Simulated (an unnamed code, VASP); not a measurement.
# One calculation of Ta3Se, two programs

```
CELL_PARAMETERS angstrom
5.74552 0.00000 0.00000
-2.87276 4.97576 0.00000
0.00000 0.00000 4.90962
ATOMIC_POSITIONS crystal
Ta 0.83951 0.67901 0.25000
Ta 0.16049 0.83951 0.75000
Ta 0.32099 0.16049 0.25000
Ta 0.16049 0.32099 0.75000
Ta 0.83951 0.16049 0.25000
Ta 0.67901 0.83951 0.75000
Se 0.33333 0.66667 0.25000
Se 0.66667 0.33333 0.75000
```

Alike in both runs: functional r2SCAN; k mesh 6 × 6 × 4; occupations gaussian, width 0.1 eV; no spin polarisation.

The unnamed code relaxed the structure, and its values are those at the end. VASP's run is a single point on that final structure, the one shown.

|  | VASP | unnamed code |
| --- | --- | --- |
| version | VASP 6.6.1 | unnamed code |
| potentials or method | VASP PAW PBE potentials, release 64 (Ta_pv, Se) | scalar-relativistic, plane waves, PAW |
| plane-wave cutoff (eV) | 550 | 500 |
| valence electrons in the cell | 78 | 110 |

The unnamed code gave:

- gap on the k mesh at the Fermi level (eV): none
- pressure (GPa): -0.1
- rms of the force components (eV/Å): 0.001

**Question.** Which values does VASP return?

**Answer.** gap on the k mesh at the Fermi level (eV): none; pressure (GPa): 0.6; rms of the force components (eV/Å): 0.004.

VASP's potentials were made for PBE, not for r2SCAN. A gap of «none» marks a metal or a gap that the smearing closes. VASP's potentials hold 78 valence electrons a cell and the unnamed code's 110, so a difference there can come from the potentials and not from the codes.

Neither program's run includes spin-orbit coupling.

Time and hardware:

|  | unnamed code | VASP |
| --- | --- | --- |
| wall time | 182 s | not given |
| run on | 1 thread | 1 core |
| processor | Arm Neoverse N1 | virtual AMD Turin |
| launch command | `dft run input.yaml --threads 1 --pin off --max-ram 2560MiB --backend cpu --events-out ev --progress --plain --runs-dir out` | `mpirun -np 1 vasp_std > vasp.out` |

Each run was timed once on a host shared with other jobs, which can slow it. The unnamed code's time covers its whole relaxation, of 4 steps. The unnamed code was a development build.
